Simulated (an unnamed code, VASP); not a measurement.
## One calculation of CuBiH3, two programs

```
Cu Bi H
1.0
     2.59472    1.49806    4.22772
    -2.59472    1.49806    4.22772
     0.00000   -2.99613    4.22772
Cu Bi H
2 2 6
Cartesian
  0.0000 0.0000 9.5124
  0.0000 0.0000 3.1708
  0.0000 0.0000 6.3416
  0.0000 0.0000 0.0000
  -0.1297 -1.4981 5.2847
  -1.2325 0.8614 5.2847
  0.1297 1.4981 7.3985
  -1.3622 -0.6367 7.3985
  1.2325 -0.8614 7.3985
  1.3622 0.6367 5.2847
```

Alike in both runs: task relaxation of cell and atoms; functional PBE; k mesh 6 × 6 × 6; occupations gaussian, width 0.1 eV; no spin polarisation.

|  | VASP | unnamed code |
| --- | --- | --- |
| version | VASP 6.6.1 | unnamed code |
| potentials or method | VASP PAW PBE potentials, release 64 (Cu, Bi_d, H), cutoff 600 eV | scalar-relativistic, plane waves, PAW |
| valence electrons in the cell | 58 | 74 |

VASP gave:

```
gap on the k mesh at the Fermi level, each at its own relaxed structure (eV) : none
relaxed volume (Å³/atom)                                                     : 12.92
relaxed length of the cell vector where the two differ most in proportion (Å)              : 5.900
```

Q: Which values does the unnamed code return?

A: gap on the k mesh at the Fermi level, each at its own relaxed structure (eV): none; relaxed volume (Å³/atom): 11.90; relaxed length of the cell vector where the two differ most in proportion (Å): 5.266.

A gap of «none» marks a metal or a gap that the smearing closes. One of these differences is far larger than is usual between the two programs; its cause wasn't traced. VASP's potentials hold 58 valence electrons a cell and the unnamed code's 74, so a difference there can come from the potentials and not from the codes.

Spin-orbit coupling is off throughout. Noted on VASP's run: the volume moved by over 15 %.

Cost of the runs:

|  | VASP | unnamed code |
| --- | --- | --- |
| wall time | not given | 211 s |
| run on | 1 core | 1 thread |
| processor | AMD EPYC 9R45 (Zen 5) | Arm Neoverse V1 |
| launch command | `mpirun -np 1 vasp_std > vasp.out` | `dft run input.yaml --threads 1 --pin off --max-ram 2560MiB --backend cpu --events-out ev --progress --plain --runs-dir out` |

Each time is that of a single run on a shared host, so it is rough. The unnamed code's time covers its whole relaxation, of 17 steps. The unnamed code was a development build. These times show the scale of the cost.
